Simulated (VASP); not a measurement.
**HfS2: single point with HSE06**

HfS2:

```
Hf S
1.0
     3.70290    0.00000    0.00000
    -1.85145    3.20681    0.00000
     0.00000    0.00000    5.81957
Hf S
1 2
Cartesian
  0.0000 0.0000 0.0000
  0.0000 2.1379 1.4050
  1.8515 1.0689 4.4146
```

This cell differs from its parent crystal: epitaxial xy strain +2.0%.

```
Program                            : VASP 6.6.1
Task                               : single point
Functional                         : HSE06
Potentials or basis                : VASP PAW PBE potentials, release 64 (Hf_pv, S)
Cutoff                             : 400 eV
k mesh                             : 6 × 6 × 4
Occupations                        : gaussian, width 0.01 eV
Spin                               : no spin polarisation
Dipole correction                  : no
Grid for exact exchange (PRECFOCK) : Normal
Further INCAR settings             : ALGO = Normal; EDIFF = 1e-06; NBANDS = 18
Share of exact exchange            : 0.25
Screening parameter                : 0.2079 1/Å
```

* Pressure: -2.2 GPa
* Largest force: 0.196 eV/Å
* Band gap on the k mesh: 1.94 eV (least direct gap 2.69 eV)

Forces in eV/Å, atoms in the order of the input:
```
Hf   0.000  0.000  0.000
S    0.000  0.000 -0.196
S    0.000  0.000  0.196
```

Stress tensor (GPa, compression positive):
```
-3.54  0.00  0.00
 0.00 -3.54  0.00
 0.00  0.00  0.44
```

Levels at points of the mesh, in eV from the valence-band top:
| k point | band 8 | band 9 | band 10 | band 11 | band 12 | band 13 | band 14 | band 15 |
| --- | --- | --- | --- | --- | --- | --- | --- | --- |
| (0.00, 0.00, 0.00) | -3.33 | -0.31 | -0.31 | 0.00 | 2.69 | 2.69 | 3.57 | 6.33 |
| (0.50, 0.00, 0.00) | -2.87 | -2.68 | -2.18 | -1.74 | 2.00 | 4.64 | 4.76 | 7.30 |
| (0.00, 0.00, 0.50) | -3.28 | -1.91 | -0.45 | -0.45 | 2.64 | 2.64 | 3.70 | 6.81 |
| (0.50, 0.00, 0.50) | -3.05 | -2.51 | -1.47 | -1.04 | 1.94 | 4.71 | 4.73 | 6.60 |

Wall time 70 min on 1 thread of Oxide Virtual Turin-like Processor, with other jobs on the host, peak memory 0.25 GiB.

Caveat: the cell differs from its parent crystal (epitaxial xy strain +2.0%); the PAW data sets were made with another functional, which shifts forces and pressure a little; spin-orbit coupling is left out, which moves the levels of the heavy elements; this functional lacks dispersion, which binds layers or chains, so the pressure and a relaxed spacing across them are unreliable. A k mesh can miss the band edges.
